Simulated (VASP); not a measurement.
Here is a VASP 6.6.1 calculation.

Contents of INCAR:

```
SYSTEM = Al2O3
  PREC = Accurate
  ENCUT = 600
  EDIFF = 1E-6
  ISMEAR = 0
  SIGMA = 0.01
  LREAL = .FALSE.
  LASPH = .TRUE.
  NELM = 80
  ALGO = Normal
  ISIF = 3
  LWAVE = .FALSE.
  LCHARG = .FALSE.
  IBRION = 2
  NSW = 60
  EDIFFG = -0.005
```

KPOINTS

```
regular mesh
0
G
  12 12 4
  0 0 0
```

POSCAR

```
Al2O3
1.0
    3.0174830000      0.0000000000      0.0000000000
   -1.5087410000      2.6132170000      0.0000000000
    0.0000000000      0.0000000000      7.5746360000
Al O
2 3
Direct
    0.0000000000      0.0000000000      0.2779510000
    0.0000000000      0.0000000000      0.7220490000
    0.3333333333      0.6666666667      0.1994540000
    0.6666666667      0.3333333333      0.8005460000
    0.0000000000      0.0000000000      0.5000000000
```

Potentials or basis: VASP PAW LDA potentials, release 64 (Al, O).

The run is started by

```console
$ cat potpaw_LDA.64/Al/POTCAR potpaw_LDA.64/O/POTCAR > POTCAR
$ mpirun -np 1 vasp_std > vasp.out
```

(1) What does it give for the relaxed cell?

(2) What does it give for the relaxed volume?

(3) Predict the band gap on the k mesh.

(4) Estimate the space group after relaxing (to 0.1 Å).

Results:

(1) a = 2.965 Å, b = 2.965 Å, c = 7.278 Å, α = 90.00°, β = 90.00°, γ = 120.00°.

(2) 11.08 Å³/atom.

(3) 2.44 eV.

(4) P-3m1 (No. 164).

Timing: a run of the LDA cell relaxation behind this (5 atoms in its input) took 7.8 min of wall time on one MPI rank of Intel Xeon Platinum 8259CL (Skylake/Cascade Lake). The host was shared with other jobs.
